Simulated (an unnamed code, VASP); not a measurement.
# One calculation of K, two programs

Contents of INCAR:

```
SYSTEM = K
PREC = Accurate
ENCUT = 520
EDIFF = 1E-6
ISMEAR = -1
SIGMA = 0.1
LREAL = .False.
LASPH = .True.
NELM = 100
ALGO = Normal
ISIF = 2
LWAVE = .False.
LCHARG = .False.
GGA = PS
NBANDS = 16
```

KPOINTS

```
Automatic mesh
0
Gamma
  9 9 5
  0 0 0
```

POSCAR

```
K
1.0
    4.7759005467      0.0000000000      0.0000000000
   -2.3879502733      4.1360511993      0.0000000000
    0.0000000000      0.0000000000      7.7990455927
K
2
Direct
    0.3333333333      0.6666666667      0.2500000000
    0.6666666667      0.3333333333      0.7500000000
```

Input for the unnamed code:

```yaml
crystal:
  lattice:
    - [4.7759005467, 0.0, 0.0]
    - [-2.3879502733, 4.1360511993, 0.0]
    - [0.0, 0.0, 7.7990455927]
  atoms:
    - { symbol: K, position: [0.3333333333, 0.6666666667, 0.25] }
    - { symbol: K, position: [0.6666666667, 0.3333333333, 0.75] }
hamiltonian:
  xc: pbesol
  pseudopotentials:
    kind: paw
    paw:
      K: "pseudopotentials/K.paw"
basis:
  ecutwfc: 420
  fft_grid_basis: typed
kpoints:
  mp_grid: { grid: [9, 9, 5], shift: [0, 0, 0] }
magnetization:
  spin_polarized: false
scf:
  occupations: { method: fermi_dirac, width: 0.1 }
  lower_state_search: "off"
output:
  stress: true
  write_density: true
  write_potential: true
  elf: true
  volumetric_format: npy
```

Alike in both runs: task single point; functional PBEsol; k mesh 9 × 9 × 5; occupations fermi-dirac, width 0.1 eV; no spin polarisation.

|  | VASP | unnamed code |
| --- | --- | --- |
| version | VASP 6.6.1 | unnamed code |
| potentials or method | VASP PAW PBE potentials, release 64 (K_sv) | plane waves (420 eV) with PAW, scalar-relativistic |
| plane-wave cutoff (eV) | 520 | 420 |
| valence electrons in the cell | 18 | 18 |

```csv
,VASP,unnamed code,unnamed code less VASP
pressure (GPa),-0.3,-0.2,+0.01
```

VASP's potentials were made for PBE, not for PBEsol, and the unnamed code warns of the same on its side. With one functional, cell and mesh, what is left measures potentials, basis and numerics.

Time and hardware:

- unnamed code: 2.5 s of wall time on 2 threads of an Arm Neoverse V1.

Each run was timed once on a shared host, so it is rough. A time includes anything else that the run computed. The unnamed code was a development build. These times show the scale of the cost.
